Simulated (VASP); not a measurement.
# Mo (Im-3m) in VASP: elastic constants with PBE

Aim: the elastic constants of Mo with PBE.

All numbers are computed with VASP 6.6.1; they aren't measurements. Logs are shortened: lines on timing, memory, paths and dates and some standing lists are left out, and cuts for length are marked.

## 1. The cell of the first run

It takes space group Im-3m (No. 229, cubic). Conventional cell: a = 3.025 Å, b = 3.025 Å, c = 3.025 Å, α = 90.00°, β = 90.00°, γ = 90.00°. Mo (site symmetry m-3m) has 14 Mo at 2.62 to 3.02 Å within 3.5 Å.

## 2. Elastic constants, PBE

Input file INCAR:

```
PREC = Accurate ; ENCUT = 600
EDIFF = 1E-8 ; ISMEAR = 1
SIGMA = 0.2 ; LREAL = F
LASPH = T ; NELM = 100
ALGO = Fast ; ISIF = 3
LWAVE = F ; LCHARG = F
GGA = PE ; IBRION = 6
NFREE = 2 ; POTIM = 0.015
NSW = 1
```

Input file KPOINTS:

```
Automatic mesh
0
Gamma
  20 20 20
```

Input file POSCAR:

```
Mo
1.0
   -1.5124796537      1.5124796537      1.5124796537
    1.5124796537     -1.5124796537      1.5124796537
    1.5124796537      1.5124796537     -1.5124796537
Mo
1
Direct
    0.0000000000      0.0000000000      0.0000000000
```

Potentials or basis: VASP PAW PBE potentials, release 64 (Mo_sv).

Command:

```
$ cat potpaw_PBE.64/Mo_sv/POTCAR > POTCAR
$ mpirun -np 1 vasp_std > vasp.out
```

OUTCAR:

```text
PREC = Accurate
   ENCUT = 600
   EDIFF = 1E-8
   ISMEAR = 1
   LREAL = F
   LASPH = T
   NELM = 100
   ISIF = 3
   GGA = PE
   IBRION = 6
   NFREE = 2
   POTIM = 0.015
   NSW = 1

 ion  position               nearest neighbor table
   1  0.000  0.000  0.000-

  LATTYP: Found a body centered cubic cell.
 ALAT       =     3.0249593074

  Lattice vectors:

 A1 = (  -1.5124796537,   1.5124796537,   1.5124796537)
 A2 = (   1.5124796537,  -1.5124796537,   1.5124796537)
 A3 = (   1.5124796537,   1.5124796537,  -1.5124796537)

Analysis of symmetry for initial positions (statically):
=====================================================================
 Subroutine PRICEL returns:
 Original cell was already a primitive cell.

 Routine SETGRP: Setting up the symmetry group for a
 body centered cubic supercell.

 Subroutine GETGRP returns: Found 48 space group operations
 (whereof 48 operations were pure point group operations)
 out of a pool of 48 trial point group operations.

The static configuration has the point symmetry O_h .

Analysis of symmetry for dynamics (positions and initial velocities):
=====================================================================
 Subroutine PRICEL returns:
 Original cell was already a primitive cell.

 Routine SETGRP: Setting up the symmetry group for a
 body centered cubic supercell.

 Subroutine GETGRP returns: Found 48 space group operations
 (whereof 48 operations were pure point group operations)
 out of a pool of 48 trial point group operations.

The dynamic configuration has the point symmetry O_h .

 Subroutine INISYM returns: Found 48 space group operations
 (whereof 48 operations are pure point group operations),
 and found     1 'primitive' translations

----------------------------------------------------------------------------------------

                                     Primitive cell

  volume of cell :      13.8398

  direct lattice vectors                    reciprocal lattice vectors
    -1.512479654  1.512479654  1.512479654     0.000000000  0.330582959  0.330582959
     1.512479654 -1.512479654  1.512479654     0.330582959  0.000000000  0.330582959
     1.512479654  1.512479654 -1.512479654     0.330582959  0.330582959  0.000000000

  length of vectors
     2.619691606  2.619691606  2.619691606     0.467514905  0.467514905  0.467514905

  position of ions in fractional coordinates (direct lattice)
     0.000000000  0.000000000  0.000000000

  ion indices of the primitive-cell ions
   primitive index   ion index
                 1           1

----------------------------------------------------------------------------------------

 KPOINTS: Automatic mesh

Automatic generation of k-mesh.
 Grid dimensions read from file:
 generate k-points for:   20   20   20

 Generating k-lattice:

  Cartesian coordinates                     Fractional coordinates (reciprocal lattice)
     0.000000000  0.016529148  0.016529148     0.050000000  0.000000000  0.000000000
     0.016529148  0.000000000  0.016529148     0.000000000  0.050000000  0.000000000
     0.016529148  0.016529148  0.000000000     0.000000000  0.000000000  0.050000000

  Length of vectors
     0.023375745  0.023375745  0.023375745

  Shift w.r.t. Gamma in fractional coordinates (k-lattice)
     0.000000000  0.000000000  0.000000000

 Subroutine IBZKPT returns following result:
 ===========================================

 Found    256 irreducible k-points:

 Following reciprocal coordinates:
            Coordinates               Weight
  0.000000  0.000000  0.000000      1.000000
  0.050000  0.000000  0.000000     12.000000
  0.100000  0.000000  0.000000     12.000000
  0.150000  0.000000  0.000000     12.000000
  0.200000  0.000000  0.000000     12.000000
  0.250000  0.000000  0.000000     12.000000
[... 16 lines left out ...]
  0.200000  0.100000  0.000000     48.000000
  0.250000  0.100000  0.000000     48.000000
 [... further k-points ...]
   k-points           NKPTS =    256   k-points in BZ     NKDIM =    256   number of bands    NBANDS=     11
   number of dos      NEDOS =    301   number of ions     NIONS =      1
   total plane-waves  NPLWV =  13824
[... 28 lines left out ...]
   EMIN   =  10.00;   EMAX   =-10.00  energy-range for DOS
   EFERMI =   0.00;   METHOD = LEGACY
   ISMEAR =     1;   SIGMA  =   0.20  broadening in eV -4-tet -1-fermi 0-gaus
   EFERMI_NEDOS =   21; number of points for ismear=-14 and -15
   IALGO  =     68    algorithm
   IMIX   =      4    mixing-type and parameters
     AMIX     =   0.40;   BMIX     =  1.00
     AMIX_MAG =   1.60;   BMIX_MAG =  1.00
  volume/ion in A,a.u.               =      13.84        93.40
  Fermi-wavevector in a.u.,A,eV,Ry     =   1.643393  3.105562 36.745784  2.700739
  Thomas-Fermi vector in A             =   2.733534
   LORBIT       =      0    0 simple, 1 ext, 2 COOP (PROOUT), +10 PAW based schemes
   GGA     = PE    functional components
   LHFCALC =     F    Hartree Fock is set to
   AEXX    =    0.0000 exact exchange contribution
   IVDW    =     0    specifies the selected vdW correction
   LEPSILON=     F    determine dielectric tensor
   LRPA    =     F    only Hartree local field effects (RPA)
 finite differences with symmetry
 non-spin polarized calculation
 RMM-DIIS sequential band-by-band and
 Methfessel and Paxton  Order N= 1 SIGMA  =   0.20
  energy-cutoff  :      600.00
  volume of cell :       13.84
 maximum number of plane-waves:       476
 NGX is ok and might be reduce to    24
   NGX = 11   NGY = 11   NGZ = 11

--------------------------------------- Ionic step        1  -------------------------------------------

 number of electron      14.0000002 magnetization

 Free energy of the ion-electron system (eV)
  ---------------------------------------------------
  ext. energy  EPLUGINS =         0.00000000
  ---------------------------------------------------
  free energy    TOTEN  =       -10.68243707 eV

  energy without entropy =      -10.68216675  energy(sigma->0) =      -10.68234697

------------------------ aborting loop because EDIFF is reached ----------------------------------------

  FORCE on cell =-STRESS in cart. coord.  units (eV):
  Direction    XX          YY          ZZ          XY          YZ          ZX
  --------------------------------------------------------------------------------------
  -------------------------------------------------------------------------------------
  Total        3.9555177      3.9555177      3.9555177      0.0000000     -0.0000000     -0.0000000
  in kB      457.9154569    457.9154569    457.9154569      0.0000000     -0.0000000     -0.0000000
  external PRESSURE =     457.9154569 kB  Pullay stress =       0.0000000 kB
[... 86 lines left out ...]
  FREE ENERGIE OF THE ION-ELECTRON SYSTEM (eV)
  ---------------------------------------------------
  free  energy   TOTEN  =       -10.6161833037 eV

  energy  without entropy=      -10.6162030210  energy(sigma->0) =      -10.61618988

[... ionic steps 4 to 12 ...]

--------------------------------------- Ionic step       13  -------------------------------------------

 number of electron      14.0000001 magnetization

------------------------ aborting loop because EDIFF is reached ----------------------------------------
[... 65 lines left out ...]
--------------------------------------- Ionic step       15  -------------------------------------------

 number of electron      14.0000001 magnetization

 Free energy of the ion-electron system (eV)
  ---------------------------------------------------
  ext. energy  EPLUGINS =         0.00000000
  ---------------------------------------------------
  free energy    TOTEN  =       -10.68243615 eV

  energy without entropy =      -10.68216581  energy(sigma->0) =      -10.68234604

 E-fermi :  14.7096     XC(G=0): -14.0903

 val. band max:       14.7069858132   @ k =   0.3500   0.0500  -0.0000
 cond. band min:      14.7130203299   @ k =  -0.3000   0.3500   0.1500
 fundamental gap:      0.0060345168
 Fermi energy:        14.7096186955

 k-point     1 :       0.0000    0.0000    0.0000
  band No.  band energies     occupation
      1     -46.6821      2.00000
      2     -19.6039      2.00000
      3     -19.6039      2.00000
      4     -19.6039      2.00000
      5       7.0706      2.00000
      6      13.0315      2.00000
      7      13.0315      2.00000
      8      13.0315      2.00000
      9      16.5347     -0.00000
     10      16.5347     -0.00000
     11      29.6359      0.00000
[... 309 lines left out ...]
 k-point    24 :       0.2500    0.1000    0.0000
  band No.  band energies     occupation
      1     -46.3874      2.00000
      2     -20.9936      2.00000
      3     -20.0546      2.00000
      4     -19.6900      2.00000
      5       9.5181      2.00000
      6      11.3852      2.00000
      7      12.9246      2.00000
      8      15.8167     -0.00000
      9      17.1796     -0.00000
     10      17.7357     -0.00000
     11      29.6041      0.00000

 [... further k-points ...]

------------------------ aborting loop because EDIFF is reached ----------------------------------------

  FORCE on cell =-STRESS in cart. coord.  units (eV):
  Direction    XX          YY          ZZ          XY          YZ          ZX
  --------------------------------------------------------------------------------------
  -------------------------------------------------------------------------------------
  Total        3.9551639      3.9551639      3.9551639     -0.0000000     -0.0000000      0.0000000
  in kB      457.8744949    457.8744949    457.8744949     -0.0000000     -0.0000000      0.0000000
  external PRESSURE =     457.8744949 kB  Pullay stress =       0.0000000 kB
[... 16 lines left out ...]
  FREE ENERGIE OF THE ION-ELECTRON SYSTEM (eV)
  ---------------------------------------------------
  free  energy   TOTEN  =       -10.6824361481 eV

  energy  without entropy=      -10.6821658111  energy(sigma->0) =      -10.68234604

 INTERNAL STRAIN TENSORS FROM STRAINED CELLS
 ============================================

 INTERNAL STRAIN TENSOR FOR ION    1 for displacements in x,y,z  (eV/Angst):
          X           Y           Z          XY          YZ          ZX
  --------------------------------------------------------------------------------
  x    -0.00000    -0.00000    -0.00000    -0.00000    -0.00000    -0.00000
  y    -0.00000    -0.00000     0.00000     0.00000     0.00000    -0.00000
  z     0.00000    -0.00000    -0.00000    -0.00000     0.00000     0.00000

 INTERNAL STRAIN TENSORS FROM DISPLACED ATOMS
 ============================================

 INTERNAL STRAIN TENSOR FOR ION    1 for displacements in x,y,z  (eV/Angst):
          X           Y           Z          XY          YZ          ZX
  --------------------------------------------------------------------------------
  x     0.00000     0.00000     0.00000     0.00000     0.00000     0.00000
  y     0.00000     0.00000     0.00000     0.00000     0.00000     0.00000
  z     0.00000     0.00000     0.00000     0.00000     0.00000     0.00000

 Eigenvectors and eigenvalues of the dynamical matrix
 ----------------------------------------------------

   1 f  =    0.000000 THz     0.000000 2PiTHz    0.000000 cm-1     0.000000 meV
             X         Y         Z           dx          dy          dz
      0.000000  0.000000  0.000000     0.000000    0.000000    1.000000

   2 f  =    0.000000 THz     0.000000 2PiTHz    0.000000 cm-1     0.000000 meV
             X         Y         Z           dx          dy          dz
      0.000000  0.000000  0.000000    -0.959416    0.281994    0.000000

   3 f  =    0.000000 THz     0.000000 2PiTHz    0.000000 cm-1     0.000000 meV
             X         Y         Z           dx          dy          dz
      0.000000  0.000000  0.000000     0.281994    0.959416    0.000000

--------------------------------------------------------------------------------------------------------

 ELASTIC MODULI CONTR FROM IONIC RELAXATION (kBar)
 Direction    XX          YY          ZZ          XY          YZ          ZX
 --------------------------------------------------------------------------------
 XX           0.0000      0.0000      0.0000      0.0000      0.0000      0.0000
 YY           0.0000      0.0000      0.0000      0.0000      0.0000      0.0000
 ZZ           0.0000      0.0000      0.0000      0.0000      0.0000      0.0000
 XY           0.0000      0.0000      0.0000      0.0000      0.0000      0.0000
 YZ           0.0000      0.0000      0.0000      0.0000      0.0000      0.0000
 ZX           0.0000      0.0000      0.0000      0.0000      0.0000      0.0000
 --------------------------------------------------------------------------------

 TOTAL ELASTIC MODULI (kBar)
 Direction    XX          YY          ZZ          XY          YZ          ZX
 --------------------------------------------------------------------------------
 XX        6485.1723   2587.1217   2587.1217     -0.0000     -0.0000     -0.0000
 YY        2587.1217   6485.1723   2587.1217     -0.0000      0.0000      0.0000
 ZZ        2587.1217   2587.1217   6485.1723     -0.0000      0.0000     -0.0000
 XY          -0.0000     -0.0000     -0.0000   1538.7926     -0.0000      0.0000
 YZ          -0.0000      0.0000      0.0000     -0.0000   1538.7926      0.0000
 ZX          -0.0000      0.0000     -0.0000      0.0000      0.0000   1538.7926
 --------------------------------------------------------------------------------
```

It took 31 min on 1 thread of AMD EPYC 9R45 (Zen 5), shared host; peak memory 0.72 GiB.

Results:

```
Elastic constants C11, C12, C44 : 694, 305, 154 GPa
Voigt bulk modulus              : 434 GPa
```

Elastic tensor in Voigt notation (GPa, in the Cartesian axes of the cell as first typed):
```
694 305 305   0   0   0
305 694 305   0   0   0
305 305 694   0   0   0
  0   0   0 154   0   0
  0   0   0   0 154   0
  0   0   0   0   0 154
```

Clamped-ion elastic tensor (GPa):
```
694 305 305   0   0   0
305 694 305   0   0   0
305 305 694   0   0   0
  0   0   0 154   0   0
  0   0   0   0 154   0
  0   0   0   0   0 154
```

Pressure term: the cell is under a pressure of 45.8 GPa, the mean of the first three numbers on the first "in kB" line of OUTCAR. VASP's IBRION = 6 tables leave the pressure out of the nine constants of the upper-left block (C11, C12, …, C33). This is a convention, and it matters only for a stressed cell: the moduli and the test of stability need the slopes of stress against strain, which include it. So 45.8 GPa was added to those nine, and the others, such as C44, are unchanged. That makes C11 694 GPa in place of 649, and the Voigt bulk modulus 434 GPa in place of 389. The table in the OUTCAR excerpt is as VASP printed it.

Caveat: the cell is under stress, which shifts elastic constants.
